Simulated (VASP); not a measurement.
Runs of VASP 6.6.1 on Si2Mo. The structure is that of space group I4/mmm (No. 139), or close to it. The cells are those of the table. 

```tsv
cell	gap on the mesh (eV)	pressure (GPa)	largest force (eV/Å)
a = 4.712 Å, angles 139.4, 139.4, 58.8°, 3 atoms	none	(a)	0.26
a = 4.430 Å, angles 137.8, 137.8, 61.2°, 3 atoms	none	(b)	0.08
a = 4.487 Å, angles 139.4, 139.4, 58.7°, 3 atoms	none	12.6	0.11
a = 4.740 Å, angles 138.6, 138.6, 60.0°, 3 atoms	none	-23.2	0.30
a = 4.376 Å, angles 136.1, 136.1, 63.8°, 3 atoms	none	3.7	0.04
a = 4.656 Å, angles 137.8, 137.8, 61.2°, 3 atoms	none	-20.1	0.21
a = 4.658 Å, angles 141.0, 141.0, 56.3°, 3 atoms	none	0.6	0.10
```

Alike in all rows: task single point; level PBEsol; potentials or basis VASP PAW PBE potentials, release 64 (Si, Mo_sv); no spin polarisation; k mesh 20 × 20 × 20; cutoff (eV) 520; smearing gaussian 0.15 eV.

**Question.** Fill in the values left out.

**Answer.** (a) -17.4; (b) 7.1.

Caveats: the PAW data sets were made with another functional, which shifts forces and pressure a little; the cell stands under tension (at least some runs); the stress differs along the axes, from -24 to -14 GPa (at least some runs); the stress differs along the axes, from 3 to 15 GPa (at least some runs); the stress differs along the axes, from 6 to 16 GPa (at least some runs); the stress differs along the axes, from -8 to 26 GPa (at least some runs); the stress differs along the axes, from -17 to 9 GPa (at least some runs).

A k mesh can miss the band edges, and the runs leave out spin-orbit coupling on Mo.

A gap of «none» marks levels without a gap at the run's occupations.

Time and hardware: 7 timed runs behind this (PBEsol single point; inputs of 3 atoms) took 4.2 to 13 min of wall time each (median 5 min), on one MPI rank of Intel Xeon 6975P-C (Granite Rapids) or Intel Xeon Platinum 8375C (Ice Lake). Launch command: `mpirun -np 1 vasp_std > vasp.out`. The hosts were shared with other jobs.
